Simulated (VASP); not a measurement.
# RaBr2 (Fm-3m) in VASP: further runs

The runs below take RaBr2 through single point, with PBE.

All numbers are computed with VASP 6.6.1; they aren't measurements. Logs are shortened: lines on timing, memory, paths and dates and some standing lists are left out, and cuts for length are marked.

### Step 1. The cell of the first run

It takes space group Fm-3m (No. 225, cubic). Conventional cell: a = 8.764 Å, b = 8.764 Å, c = 8.764 Å, α = 90.00°, β = 90.00°, γ = 90.00°. Within 5.0 Å of Ra (site symmetry m-3m) lie 8 Br at 3.79 Å. Br (site symmetry -43m) has 4 Ra at 3.79 Å and 6 Br at 4.38 Å within 5.0 Å.

### Step 2. Single point, PBE

Input file INCAR:

```
  ALGO = Normal
  EDIFF = 1E-6
  ENCUT = 520
  GGA = PE
  ISIF = 2
  ISMEAR = 0
  LASPH = T
  LCHARG = T
  LELF = T
  LREAL = F
  LVHAR = T
  LWAVE = F
  NBANDS = 19
  NELM = 100
  PREC = Accurate
  SIGMA = 0.05
```

Input file KPOINTS:

```
k-points
0
Gamma
  4 4 4
```

Input file POSCAR:

```
RaBr2
1.0
    0.0000000000      4.3819191912      4.3819191912
    4.3819191912      0.0000000000      4.3819191912
    4.3819191912      4.3819191912      0.0000000000
Ra Br
1 2
Direct
    0.0000000000      0.0000000000      0.0000000000
    0.2500000000      0.2500000000      0.2500000000
    0.7500000000      0.7500000000      0.7500000000
```

Potentials or basis: VASP PAW PBE potentials, release 64 (Ra_sv, Br).

Launch:

```sh
> cat potpaw_PBE.64/Ra_sv/POTCAR potpaw_PBE.64/Br/POTCAR > POTCAR
> mpirun -np 1 vasp_std > vasp.out
```

OUTCAR:

```text
EDIFF = 1E-6
   ENCUT = 520
   GGA = PE
   ISIF = 2
   ISMEAR = 0
   LASPH = T
   LREAL = F
   NELM = 100
   PREC = Accurate

 ion  position               nearest neighbor table
   1  0.000  0.000  0.000-
   2  0.250  0.250  0.250-
   3  0.750  0.750  0.750-

  LATTYP: Found a face centered cubic cell.
 ALAT       =     8.7638383824

  Lattice vectors:

 A1 = (   0.0000000000,   4.3819191912,   4.3819191912)
 A2 = (   4.3819191912,   0.0000000000,   4.3819191912)
 A3 = (   4.3819191912,   4.3819191912,   0.0000000000)

Analysis of symmetry for initial positions (statically):
=====================================================================
 Subroutine PRICEL returns:
 Original cell was already a primitive cell.

 Routine SETGRP: Setting up the symmetry group for a
 face centered cubic supercell.

 Subroutine GETGRP returns: Found 48 space group operations
 (whereof 48 operations were pure point group operations)
 out of a pool of 48 trial point group operations.

The static configuration has the point symmetry O_h .

Analysis of symmetry for dynamics (positions and initial velocities):
=====================================================================
 Subroutine PRICEL returns:
 Original cell was already a primitive cell.

 Routine SETGRP: Setting up the symmetry group for a
 face centered cubic supercell.

 Subroutine GETGRP returns: Found 48 space group operations
 (whereof 48 operations were pure point group operations)
 out of a pool of 48 trial point group operations.

The dynamic configuration has the point symmetry O_h .

 Subroutine INISYM returns: Found 48 space group operations
 (whereof 48 operations are pure point group operations),
 and found     1 'primitive' translations

----------------------------------------------------------------------------------------

                                     Primitive cell

  volume of cell :     168.2764

  direct lattice vectors                    reciprocal lattice vectors
     0.000000000  4.381919191  4.381919191    -0.114105253  0.114105253  0.114105253
     4.381919191  0.000000000  4.381919191     0.114105253 -0.114105253  0.114105253
     4.381919191  4.381919191  0.000000000     0.114105253  0.114105253 -0.114105253

  length of vectors
     6.196969549  6.196969549  6.196969549     0.197636096  0.197636096  0.197636096

  position of ions in fractional coordinates (direct lattice)
     0.000000000  0.000000000  0.000000000
     0.250000000  0.250000000  0.250000000
     0.750000000  0.750000000  0.750000000

  ion indices of the primitive-cell ions
   primitive index   ion index
                 1           1
                 2           2
                 3           3

----------------------------------------------------------------------------------------

 KPOINTS: k-points

Automatic generation of k-mesh.
 Grid dimensions read from file:
 generate k-points for:    4    4    4

 Generating k-lattice:

  Cartesian coordinates                     Fractional coordinates (reciprocal lattice)
    -0.028526313  0.028526313  0.028526313     0.250000000  0.000000000  0.000000000
     0.028526313 -0.028526313  0.028526313     0.000000000  0.250000000  0.000000000
     0.028526313  0.028526313 -0.028526313     0.000000000  0.000000000  0.250000000

  Length of vectors
     0.049409024  0.049409024  0.049409024

  Shift w.r.t. Gamma in fractional coordinates (k-lattice)
     0.000000000  0.000000000  0.000000000

 Subroutine IBZKPT returns following result:
 ===========================================

 Found      8 irreducible k-points:

 Following reciprocal coordinates:
            Coordinates               Weight
  0.000000  0.000000  0.000000      1.000000
  0.250000  0.000000  0.000000      8.000000
  0.500000  0.000000  0.000000      4.000000
  0.250000  0.250000  0.000000      6.000000
  0.500000  0.250000  0.000000     24.000000
 -0.250000  0.250000  0.000000     12.000000
  0.500000  0.500000  0.000000      3.000000
 -0.250000  0.500000  0.250000      6.000000
   k-points           NKPTS =      8   k-points in BZ     NKDIM =      8   number of bands    NBANDS=     19
   number of dos      NEDOS =    301   number of ions     NIONS =      3
   total plane-waves  NPLWV = 110592
   dimension x,y,z NGX =    48 NGY =   48 NGZ =   48
   dimension x,y,z NGXF=    96 NGYF=   96 NGZF=   96
   ions per type =               1   2
   NGX,Y,Z   is equivalent  to a cutoff of  12.88, 12.88, 12.88 a.u.
   NGXF,Y,Z  is equivalent  to a cutoff of  25.75, 25.75, 25.75 a.u.
 SYSTEM =  unknown system
   PREC   = accura    normal or accurate (medium, high low for compatibility)
   ISTART =      0    job   : 0-new  1-cont  2-samecut
   ICHARG =      2    charge: 1-file 2-atom 10-const
   ISPIN  =      1    spin polarized calculation?
   LNONCOLLINEAR =      F non collinear calculations
   LSORBIT =      F    spin-orbit coupling
   LASPH  =      T    aspherical Exc in radial PAW
   ENCUT  =  520.0 eV  38.22 Ry    6.18 a.u.  11.52 11.52 11.52*2*pi/ulx,y,z
   NELM   =    100;   NELMIN=  2; NELMDL= -5     # of ELM steps
   EDIFF  = 0.1E-05   stopping-criterion for ELM
   LREAL  =      F    real-space projection
   EDIFFG = 0.1E-04   stopping-criterion for IOM
   NSW    =      0    number of steps for IOM
   IBRION =     -1    ionic relax: 0-MD 1-quasi-New 2-CG
   NFREE  =      0    steps in history (QN), initial steepest desc. (CG)
   ISIF   =      2    stress and relaxation
   ISYM   =      2    0-nonsym 1-usesym 2-fastsym
   POTIM  = 0.5000    time-step for ionic-motion
   TEBEG  =    0.0;   TEEND  =   0.0 temperature during run
   PSTRESS=    0.0 pullay stress
   NELECT =      24.0000    total number of electrons
   NUPDOWN=      -1.0000    fix difference up-down
   EMIN   =  10.00;   EMAX   =-10.00  energy-range for DOS
   EFERMI =   0.00;   METHOD = LEGACY
   ISMEAR =     0;   SIGMA  =   0.05  broadening in eV -4-tet -1-fermi 0-gaus
   EFERMI_NEDOS =   21; number of points for ismear=-14 and -15
   IALGO  =     38    algorithm
   IMIX   =      4    mixing-type and parameters
     AMIX     =   0.40;   BMIX     =  1.00
     AMIX_MAG =   1.60;   BMIX_MAG =  1.00
  volume/ion in A,a.u.               =      56.09       378.53
  Fermi-wavevector in a.u.,A,eV,Ry     =   0.855338  1.616354  9.954054  0.731602
  Thomas-Fermi vector in A             =   1.972072
   LORBIT       =      0    0 simple, 1 ext, 2 COOP (PROOUT), +10 PAW based schemes
   GGA     = PE    functional components
   LHFCALC =     F    Hartree Fock is set to
   AEXX    =    0.0000 exact exchange contribution
   IVDW    =     0    specifies the selected vdW correction
   LEPSILON=     F    determine dielectric tensor
   LRPA    =     F    only Hartree local field effects (RPA)
 non-spin polarized calculation
 Gauss-broadening in eV      SIGMA  =   0.05
  energy-cutoff  :      520.00
  volume of cell :      168.28
 maximum number of plane-waves:      4573
 NGX is ok and might be reduce to    48
   NGX = 23   NGY = 23   NGZ = 23

 number of electron      23.9999996 magnetization

 Free energy of the ion-electron system (eV)
  ---------------------------------------------------
  ext. energy  EPLUGINS =         0.00000000
  ---------------------------------------------------
  free energy    TOTEN  =       -10.66666504 eV

  energy without entropy =      -10.66666504  energy(sigma->0) =      -10.66666504

 E-fermi :  -1.3124     XC(G=0):  -6.5150

 val. band max:       -1.5633891883   @ k =   0.5000   0.5000   0.0000
 cond. band min:       1.8673255350   @ k =   0.0000   0.0000   0.0000
 fundamental gap:      3.4307147233
 Fermi energy:        -1.3124021393

 k-point     1 :       0.0000    0.0000    0.0000
  band No.  band energies     occupation
      1     -30.2689      2.00000
      2     -13.9165      2.00000
      3     -13.7448      2.00000
      4     -11.8456      2.00000
      5     -11.8456      2.00000
      6     -11.8456      2.00000
[... 11 lines left out ...]
     18       5.4901      0.00000
     19       6.1474      0.00000

 k-point     2 :       0.2500    0.0000    0.0000
  band No.  band energies     occupation
      1     -30.2687      2.00000
      2     -13.9137      2.00000
      3     -13.7743      2.00000
      4     -11.8487      2.00000
      5     -11.8487      2.00000
      6     -11.8117      2.00000
[... 11 lines left out ...]
     18       5.2212      0.00000
     19       5.6022      0.00000

 k-point     3 :       0.5000    0.0000    0.0000
  band No.  band energies     occupation
      1     -30.2685      2.00000
      2     -13.8835      2.00000
      3     -13.8323      2.00000
      4     -11.8519      2.00000
      5     -11.8519      2.00000
      6     -11.7755      2.00000
[... 11 lines left out ...]
     18       5.0888      0.00000
     19       5.0888      0.00000

 k-point     4 :       0.2500    0.2500    0.0000
  band No.  band energies     occupation
      1     -30.2687      2.00000
      2     -13.9212      2.00000
      3     -13.7744      2.00000
      4     -11.8529      2.00000
      5     -11.8529      2.00000
      6     -11.7951      2.00000
[... 11 lines left out ...]
     18       5.0025      0.00000
     19       5.6000      0.00000

 k-point     5 :       0.5000    0.2500    0.0000
  band No.  band energies     occupation
      1     -30.2685      2.00000
      2     -13.8974      2.00000
      3     -13.8262      2.00000
      4     -11.8561      2.00000
      5     -11.8361      2.00000
      6     -11.7783      2.00000
[... 11 lines left out ...]
     18       4.9309      0.00000
     19       5.8448      0.00000

 k-point     6 :      -0.2500    0.2500    0.0000
  band No.  band energies     occupation
      1     -30.2685      2.00000
      2     -13.8942      2.00000
      3     -13.8214      2.00000
      4     -11.8519      2.00000
      5     -11.8254      2.00000
      6     -11.8021      2.00000
[... 11 lines left out ...]
     18       5.0783      0.00000
     19       6.0249      0.00000

 k-point     7 :       0.5000    0.5000    0.0000
  band No.  band energies     occupation
      1     -30.2684      2.00000
      2     -13.9256      2.00000
      3     -13.8035      2.00000
      4     -11.8603      2.00000
      5     -11.8603      2.00000
      6     -11.7435      2.00000
[... 11 lines left out ...]
     18       4.8696      0.00000
     19       4.9339      0.00000

 k-point     8 :      -0.2500    0.5000    0.2500
  band No.  band energies     occupation
      1     -30.2684      2.00000
      2     -13.8665      2.00000
      3     -13.8665      2.00000
      4     -11.8604      2.00000
      5     -11.7997      2.00000
      6     -11.7997      2.00000
[... 11 lines left out ...]
     18       4.8887      0.00000
     19       6.7224      0.00000

------------------------ aborting loop because EDIFF is reached ----------------------------------------

  FORCE on cell =-STRESS in cart. coord.  units (eV):
  Direction    XX          YY          ZZ          XY          YZ          ZX
  --------------------------------------------------------------------------------------
  -------------------------------------------------------------------------------------
  Total       -3.5303288     -3.5303288     -3.5303288      0.0000000     -0.0000000     -0.0000000
  in kB      -33.6126418    -33.6126418    -33.6126418      0.0000000     -0.0000000     -0.0000000
  external PRESSURE =     -33.6126418 kB  Pullay stress =       0.0000000 kB

 VOLUME and BASIS-vectors are now :
 -----------------------------------------------------------------------------
  energy-cutoff  :      520.00
  volume of cell :      168.28
      direct lattice vectors                 reciprocal lattice vectors
     0.000000000  4.381919191  4.381919191    -0.114105253  0.114105253  0.114105253
     4.381919191  0.000000000  4.381919191     0.114105253 -0.114105253  0.114105253
     4.381919191  4.381919191  0.000000000     0.114105253  0.114105253 -0.114105253

 POSITION                                       TOTAL-FORCE (eV/Angst)
 -----------------------------------------------------------------------------------
      0.00000      0.00000      0.00000        -0.000000     -0.000000     -0.000000
      2.19096      2.19096      2.19096         0.000000      0.000000      0.000000
      6.57288      6.57288      6.57288        -0.000000     -0.000000     -0.000000
 -----------------------------------------------------------------------------------
    total drift:                               -0.000000     -0.000000     -0.000000

  FREE ENERGIE OF THE ION-ELECTRON SYSTEM (eV)
  ---------------------------------------------------
  free  energy   TOTEN  =       -10.6666650380 eV

  energy  without entropy=      -10.6666650380  energy(sigma->0) =      -10.66666504
```

Wall time 23 s (1 thread of Intel Xeon 6975P-C (Granite Rapids), shared host); peak memory 0.32 GiB.

Results:

| Quantity | Value |
| --- | --- |
| Free energy | -10.6667 eV |
| Pressure | -3.4 GPa |
| Band gap on the k mesh | 3.43 eV (least direct gap 3.55 eV) |

Caveat: the cell stands under tension; spin-orbit coupling is left out, which moves the levels of the heavy elements.

### Step 3. Single point, PBE

This run uses another cell than the first one, of 41.81 Å³/atom.

Input file INCAR:

```
  ALGO = Normal
  EDIFF = 1E-7
  ENCUT = 520
  GGA = PE
  ISIF = 2
  ISMEAR = 0
  LASPH = True
  LCHARG = False
  LREAL = False
  LWAVE = False
  NBANDS = 19
  NELM = 100
  PREC = Accurate
  SIGMA = 0.05
```

Input file KPOINTS:

```
k-points
0
Gamma
  6 6 6
```

Input file POSCAR:

```
RaBr2
1.0
    0.0000000000      3.9729355616      3.9729355616
    3.9729355616      0.0000000000      3.9729355616
    3.9729355616      3.9729355616      0.0000000000
Ra Br
1 2
Direct
    0.0000000000      0.0000000000      0.0000000000
    0.2500000000      0.2500000000      0.2500000000
    0.7500000000      0.7500000000      0.7500000000
```

Potentials or basis: VASP PAW PBE potentials, release 64 (Ra_sv, Br).

Launch:

```sh
> cat potpaw_PBE.64/Ra_sv/POTCAR potpaw_PBE.64/Br/POTCAR > POTCAR
> mpirun -np 1 vasp_std > vasp.out
```

It took 27 s on 1 thread of Intel Xeon 6975P-C (Granite Rapids), shared host; peak memory 0.27 GiB.

The run converged. Its results:

| Item | Value |
| --- | --- |
| Free energy | -11.2578 eV |
| Pressure | 0.0 GPa |
| Band gap on the k mesh | 4.23 eV (least direct gap 4.37 eV) |

Levels at points of the mesh, in eV from the valence-band top:
```csv
k point,band 8,band 9,band 10,band 11,band 12,band 13,band 14,band 15,band 16,band 17
"(0.00, 0.00, 0.00)",-1.60,-1.60,-0.14,-0.14,-0.14,4.23,5.56,5.56,8.41,8.41
"(0.50, 0.00, 0.00)",-1.15,-1.10,-0.80,-0.57,-0.57,6.12,6.12,6.54,6.71,7.47
"(0.50, 0.50, 0.00)",-1.09,-1.09,-0.27,-0.27,0.00,5.03,6.11,6.99,7.48,7.48
```

Caveat: spin-orbit coupling is left out, which moves the levels of the heavy elements.
